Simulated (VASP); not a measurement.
Runs of VASP 6.6.1 on LuC. It takes space group P-6m2 (No. 187, hexagonal). Conventional cell: a = 3.473 Å, b = 3.473 Å, c = 2.950 Å, α = 90.00°, β = 90.00°, γ = 120.00°. Lu (site symmetry -6m2) has 6 C at 2.49 Å and 2 Lu at 2.95 Å within 3.3 Å. Within 3.3 Å of C (site symmetry -6m2) lie 6 Lu at 2.49 Å and 2 C at 2.95 Å. 

```tsv
level	k mesh	gap on the mesh (eV)	pressure (GPa)
PBE	12 × 12 × 10	none	0.6
PBEsol	12 × 12 × 10	none	-4.2
PBE	15 × 15 × 12	none	0.6
r2SCAN	12 × 12 × 10	none	-0.7
LDA	12 × 12 × 10	none	(a)
```

Alike in all rows: task single point; potentials or basis VASP PAW PBE potentials, release 64 (Lu, C); no spin polarisation; cell as given; cutoff (eV) 520; smearing gaussian 0.05 eV.

Estimate the missing entries.

(a) -7.8.

Caveats: spin-orbit coupling is left out, which moves the levels of the heavy elements; the PAW data sets were made with another functional, which shifts forces and pressure a little (some runs).

A k mesh can miss the band edges, and the runs leave out spin-orbit coupling on Lu.

A gap of «none» marks levels without a gap at the run's occupations.

Wall times with 2 atoms in the input: PBEsol single point, 38 s; LDA single point, 42 s; r2SCAN single point, 2.5 min; PBE single point (2 runs), 63 s to 7.4 min each. They ran on one MPI rank of AMD EPYC 7R13 or Intel Xeon 6975P-C (Granite Rapids). Each time covers all that its run computed. The hosts were shared with other jobs.
